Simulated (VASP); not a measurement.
# SiNi3 (Pm-3m) in VASP: notebook

SiNi3 is run at these levels: PBE+D4, PBEsol+D3(BJ), PBEsol, PBE; tasks: single point.

All numbers are computed with VASP 6.6.1; they aren't measurements. Logs are shortened: lines on timing, memory, paths and dates and some standing lists are left out, and cuts for length are marked.

**1. The cell of the first run**

The structure is cubic, space group Pm-3m (No. 221). The conventional cell has a = 3.470 Å, b = 3.470 Å, c = 3.470 Å, α = 90.00°, β = 90.00°, γ = 90.00°. Within 3.2 Å of Ni (site symmetry 4/mmm) lie 8 Ni at 2.45 Å and 4 Si at 2.45 Å. Within 3.2 Å of Si (site symmetry m-3m) lie 12 Ni at 2.45 Å.

**2. Single point, PBE+D4, collinear spin, ferromagnetic start**

The input, INCAR:

```
ALGO = Normal ; EDIFF = 1E-6
ENCUT = 690 ; GGA = PE
GGA_COMPAT = False ; ISIF = 2
ISMEAR = -1 ; ISPIN = 2
IVDW = 13 ; LASPH = True
LCHARG = True ; LELF = True
LMAXMIX = 4 ; LORBIT = 11
LREAL = False ; LVHAR = True
LWAVE = False ; MAGMOM = 1 1 1 0
NBANDS = 41 ; NELM = 200
PREC = Accurate ; SIGMA = 0.05
```

The input, KPOINTS:

```
k-points
0
Gamma
  8 8 8
```

The input, POSCAR:

```
SiNi3
1.0
    3.4700849092      0.0000000000      0.0000000000
    0.0000000000      3.4700849092      0.0000000000
    0.0000000000      0.0000000000      3.4700849092
Ni Si
3 1
Direct
    0.5000000000      0.5000000000      0.0000000000
    0.5000000000      0.0000000000      0.5000000000
    0.0000000000      0.5000000000      0.5000000000
    0.0000000000      0.0000000000      0.0000000000
```

Potentials or basis: VASP PAW PBE potentials, release 64 (Ni_sv_GW, Si).

Run with:

```console
> cat potpaw_PBE.64/Ni_sv_GW/POTCAR potpaw_PBE.64/Si/POTCAR > POTCAR
> mpirun -np 1 vasp_std > vasp.out
```

OUTCAR:

```text
EDIFF = 1E-6
   ENCUT = 690
   GGA = PE
   ISIF = 2
   ISMEAR = -1
   ISPIN = 2
   IVDW = 13
   LASPH = True
   LORBIT = 11
   LREAL = False
   NELM = 200
   PREC = Accurate

 ion  position               nearest neighbor table
   1  0.500  0.500  0.000-   2 2.45   3 2.45   4 2.45   2 2.45   3 2.45   2 2.45   4 2.45   2 2.45
                             3 2.45   4 2.45   3 2.45   4 2.45
   2  0.500  0.000  0.500-   1 2.45   3 2.45   4 2.45   1 2.45   4 2.45   1 2.45   3 2.45   1 2.45
                             3 2.45   4 2.45   4 2.45   3 2.45
   3  0.000  0.500  0.500-   1 2.45   2 2.45   4 2.45   1 2.45   4 2.45   2 2.45   4 2.45   4 2.45
                             1 2.45   2 2.45   1 2.45   2 2.45
   4  0.000  0.000  0.000-   1 2.45   2 2.45   3 2.45   2 2.45   3 2.45   1 2.45   3 2.45   3 2.45
                             1 2.45   2 2.45   2 2.45   1 2.45

  LATTYP: Found a simple cubic cell.
 ALAT       =     3.4700849092

  Lattice vectors:

 A1 = (   3.4700849092,   0.0000000000,   0.0000000000)
 A2 = (   0.0000000000,   3.4700849092,   0.0000000000)
 A3 = (   0.0000000000,   0.0000000000,   3.4700849092)

Analysis of symmetry for initial positions (statically):
=====================================================================
 Subroutine PRICEL returns:
 Original cell was already a primitive cell.

 Routine SETGRP: Setting up the symmetry group for a
 simple cubic supercell.

 Subroutine GETGRP returns: Found 48 space group operations
 (whereof 48 operations were pure point group operations)
 out of a pool of 48 trial point group operations.

The static configuration has the point symmetry O_h .

Analysis of symmetry for dynamics (positions and initial velocities):
=====================================================================
 Subroutine PRICEL returns:
 Original cell was already a primitive cell.

 Routine SETGRP: Setting up the symmetry group for a
 simple cubic supercell.

 Subroutine GETGRP returns: Found 48 space group operations
 (whereof 48 operations were pure point group operations)
 out of a pool of 48 trial point group operations.

The dynamic configuration has the point symmetry O_h .

Analysis of structural, dynamic, and magnetic symmetry:
=====================================================================
 Subroutine PRICEL returns:
 Original cell was already a primitive cell.

 Routine SETGRP: Setting up the symmetry group for a
 simple cubic supercell.

 Subroutine GETGRP returns: Found 48 space group operations
 (whereof 48 operations were pure point group operations)
 out of a pool of 48 trial point group operations.

The overall configuration has the point symmetry O_h .

 Subroutine INISYM returns: Found 48 space group operations
 (whereof 48 operations are pure point group operations),
 and found     1 'primitive' translations

----------------------------------------------------------------------------------------

                                     Primitive cell

  volume of cell :      41.7850

  direct lattice vectors                    reciprocal lattice vectors
     3.470084909  0.000000000  0.000000000     0.288177386  0.000000000  0.000000000
     0.000000000  3.470084909  0.000000000     0.000000000  0.288177386  0.000000000
     0.000000000  0.000000000  3.470084909     0.000000000  0.000000000  0.288177386

  length of vectors
     3.470084909  3.470084909  3.470084909     0.288177386  0.288177386  0.288177386

  position of ions in fractional coordinates (direct lattice)
     0.500000000  0.500000000  0.000000000
     0.500000000  0.000000000  0.500000000
     0.000000000  0.500000000  0.500000000
     0.000000000  0.000000000  0.000000000

  ion indices of the primitive-cell ions
   primitive index   ion index
                 1           1
                 2           2
                 3           3
                 4           4

----------------------------------------------------------------------------------------

 KPOINTS: k-points

Automatic generation of k-mesh.
 Grid dimensions read from file:
[... 24 lines left out ...]
  0.250000  0.000000  0.000000      6.000000
  0.375000  0.000000  0.000000      6.000000
  0.500000  0.000000  0.000000      3.000000
  0.125000  0.125000  0.000000     12.000000
[... 16 lines left out ...]
  0.375000  0.375000  0.125000     24.000000
  0.500000  0.375000  0.125000     24.000000
 [... further k-points ...]
   k-points           NKPTS =     35   k-points in BZ     NKDIM =     35   number of bands    NBANDS=     41
   number of dos      NEDOS =    301   number of ions     NIONS =      4
   total plane-waves  NPLWV =  27000
   dimension x,y,z NGX =    30 NGY =   30 NGZ =   30
   dimension x,y,z NGXF=    60 NGYF=   60 NGZF=   60
   ions per type =               3   1
   NGX,Y,Z   is equivalent  to a cutoff of  14.37, 14.37, 14.37 a.u.
   NGXF,Y,Z  is equivalent  to a cutoff of  28.74, 28.74, 28.74 a.u.
 SYSTEM =  unknown system
   PREC   = accura    normal or accurate (medium, high low for compatibility)
   ISTART =      0    job   : 0-new  1-cont  2-samecut
   ICHARG =      2    charge: 1-file 2-atom 10-const
   ISPIN  =      2    spin polarized calculation?
   LNONCOLLINEAR =      F non collinear calculations
   LSORBIT =      F    spin-orbit coupling
   LASPH  =      T    aspherical Exc in radial PAW
   ENCUT  =  690.0 eV  50.71 Ry    7.12 a.u.   7.43  7.43  7.43*2*pi/ulx,y,z
   NELM   =    200;   NELMIN=  2; NELMDL= -5     # of ELM steps
   EDIFF  = 0.1E-05   stopping-criterion for ELM
   LREAL  =      F    real-space projection
   EDIFFG = 0.1E-04   stopping-criterion for IOM
   NSW    =      0    number of steps for IOM
   IBRION =     -1    ionic relax: 0-MD 1-quasi-New 2-CG
   NFREE  =      0    steps in history (QN), initial steepest desc. (CG)
   ISIF   =      2    stress and relaxation
   ISYM   =      2    0-nonsym 1-usesym 2-fastsym
   POTIM  = 0.5000    time-step for ionic-motion
   TEBEG  =    0.0;   TEEND  =   0.0 temperature during run
   PSTRESS=    0.0 pullay stress
   NELECT =      58.0000    total number of electrons
   NUPDOWN=      -1.0000    fix difference up-down
   EMIN   =  10.00;   EMAX   =-10.00  energy-range for DOS
   EFERMI =   0.00;   METHOD = LEGACY
   ISMEAR =    -1;   SIGMA  =   0.05  broadening in eV -4-tet -1-fermi 0-gaus
   EFERMI_NEDOS =   21; number of points for ismear=-14 and -15
   IALGO  =     38    algorithm
   IMIX   =      4    mixing-type and parameters
     AMIX     =   0.40;   BMIX     =  1.00
     AMIX_MAG =   1.60;   BMIX_MAG =  1.00
  volume/ion in A,a.u.               =      10.45        70.49
  Fermi-wavevector in a.u.,A,eV,Ry     =   1.826182  3.450984 45.374623  3.334941
  Thomas-Fermi vector in A             =   2.881548
   LORBIT       =     11    0 simple, 1 ext, 2 COOP (PROOUT), +10 PAW based schemes
   GGA     = PE    functional components
   LHFCALC =     F    Hartree Fock is set to
   AEXX    =    0.0000 exact exchange contribution
   IVDW    =    13    specifies the selected vdW correction
   LEPSILON=     F    determine dielectric tensor
   LRPA    =     F    only Hartree local field effects (RPA)
 spin polarized calculation
  energy-cutoff  :      690.00
  volume of cell :       41.78
 maximum number of plane-waves:      1747
 NGX is ok and might be reduce to    30

 number of electron      57.9999953 magnetization      -0.0015741

 number of electron      57.9999953 magnetization       0.0011731

 Free energy of the ion-electron system (eV)
  ---------------------------------------------------
  ext. energy  EPLUGINS =         0.00000000
  ---------------------------------------------------
  free energy    TOTEN  =       -26.49272134 eV

  energy without entropy =      -26.47484367  energy(sigma->0) =      -26.48378251

 E-fermi :   9.9418     XC(G=0): -13.7481

 val. band max:        9.8827174328   @ k =   0.1250   0.1250   0.0000
 cond. band min:       9.9555305122   @ k =   0.5000   0.3750   0.3750
 fundamental gap:      0.0728130793
 Fermi energy:         9.9417982809

 spin component 1

 k-point     1 :       0.0000    0.0000    0.0000
  band No.  band energies     occupation
      1     -93.3297      1.00000
      2     -93.2897      1.00000
      3     -93.2897      1.00000
      4     -53.8074      1.00000
      5     -53.8074      1.00000
      6     -53.8074      1.00000
[... 1045 lines left out ...]
     40      25.0397      0.00000
     41      27.5476      0.00000

 [... further k-points ...]

 spin component 2

 k-point     1 :       0.0000    0.0000    0.0000
  band No.  band energies     occupation
      1     -93.3293      1.00000
      2     -93.2892      1.00000
      3     -93.2892      1.00000
      4     -53.8069      1.00000
      5     -53.8069      1.00000
      6     -53.8069      1.00000
[... 1045 lines left out ...]
     40      25.0398      0.00000
     41      27.4902      0.00000

 [... further k-points ...]

------------------------ aborting loop because EDIFF is reached ----------------------------------------

  DFT-D4 for vdW energy calculation

  Edisp (eV):   -2.02598

  FORCE on cell =-STRESS in cart. coord.  units (eV):
  Direction    XX          YY          ZZ          XY          YZ          ZX
  --------------------------------------------------------------------------------------
  -------------------------------------------------------------------------------------
  Total      -0.21034    -0.21034    -0.21034     0.00000     0.00000     0.00000
  in kB      -8.06507    -8.06507    -8.06507     0.00000     0.00000     0.00000
  external pressure =       -8.07 kB  Pullay stress =        0.00 kB

 VOLUME and BASIS-vectors are now :
 -----------------------------------------------------------------------------
  energy-cutoff  :      690.00
  volume of cell :       41.78
      direct lattice vectors                 reciprocal lattice vectors
     3.470084909  0.000000000  0.000000000     0.288177386  0.000000000  0.000000000
     0.000000000  3.470084909  0.000000000     0.000000000  0.288177386  0.000000000
     0.000000000  0.000000000  3.470084909     0.000000000  0.000000000  0.288177386

 POSITION                                       TOTAL-FORCE (eV/Angst)
 -----------------------------------------------------------------------------------
      1.73504      1.73504      0.00000         0.000000      0.000000      0.000000
      1.73504      0.00000      1.73504         0.000000      0.000000      0.000000
      0.00000      1.73504      1.73504         0.000000      0.000000      0.000000
      0.00000      0.00000      0.00000         0.000000      0.000000      0.000000
 -----------------------------------------------------------------------------------
    total drift:                                0.000000      0.000000     -0.000000

  FREE ENERGIE OF THE ION-ELECTRON SYSTEM (eV)
  ---------------------------------------------------
  free  energy   TOTEN  =       -28.5187037236 eV

  energy  without entropy=      -28.5008260589  energy(sigma->0) =      -28.50976489

 total charge

# of ion       s       p       d       f       tot
--------------------------------------------------
    1        2.235   6.353   7.869   0.005  16.463
    2        2.235   6.353   7.869   0.005  16.463
    3        2.235   6.353   7.869   0.005  16.463
    4        0.728   0.842   0.000   0.000   1.570
--------------------------------------------------
tot          7.434  19.901  23.608   0.016  50.960

 magnetization (x)

# of ion       s       p       d       f       tot
--------------------------------------------------
    1       -0.000  -0.000   0.000  -0.000   0.000
    2       -0.000  -0.000   0.000  -0.000   0.000
    3       -0.000  -0.000   0.000  -0.000   0.000
    4       -0.000  -0.000   0.000   0.000  -0.000
--------------------------------------------------
tot         -0.000  -0.000   0.001  -0.000   0.001
```

Run time: 2.6 min. Hardware: 1 thread of Intel Xeon Platinum 8488C (Sapphire Rapids), shared host; peak memory 0.29 GiB.

What came out:

```
Free energy                                           : -28.5187 eV
Pressure                                              : -0.8 GPa
Band gap on the k mesh                                : zero (filled and empty bands overlap)
Net moment                                            : 0.00 μB per cell
Valence electrons inside the program's atomic spheres : Ni 16.46; Si 1.57
Dispersion energy per atom                            : -0.506 eV
```

Levels at points of the mesh, in eV from the Fermi level:
Spin up:
| k point | band 27 | band 28 | band 29 | band 30 | band 31 | band 32 |
| --- | --- | --- | --- | --- | --- | --- |
| (0.00, 0.00, 0.00) | -0.66 | -0.30 | 0.04 | 0.04 | 0.04 | 5.09 |
| (0.50, 0.00, 0.00) | -1.20 | -0.59 | 0.04 | 3.71 | 3.71 | 5.29 |
| (0.50, 0.50, 0.00) | -1.16 | -1.07 | -1.00 | 0.68 | 0.68 | 5.78 |
| (0.50, 0.50, 0.50) | -1.30 | -0.55 | -0.21 | -0.21 | -0.21 | 1.35 |
Spin down:
```csv
k point,band 26,band 27,band 28,band 29,band 30,band 31,band 32,band 33
"(0.00, 0.00, 0.00)",-0.66,-0.66,-0.30,0.04,0.04,0.04,5.09,6.45
"(0.50, 0.00, 0.00)",-1.37,-1.20,-0.59,0.04,3.71,3.71,5.29,5.29
"(0.50, 0.50, 0.00)",-1.52,-1.16,-1.07,-1.00,0.68,0.68,5.78,6.44
"(0.50, 0.50, 0.50)",-1.30,-1.30,-0.55,-0.21,-0.21,-0.21,1.35,4.12
```

Caveat: the moments typed at the start vanished in this run.

(Continued in part 2 of 2.)

The gap in the log of VASP goes by the Fermi energy; the results here count the filled bands.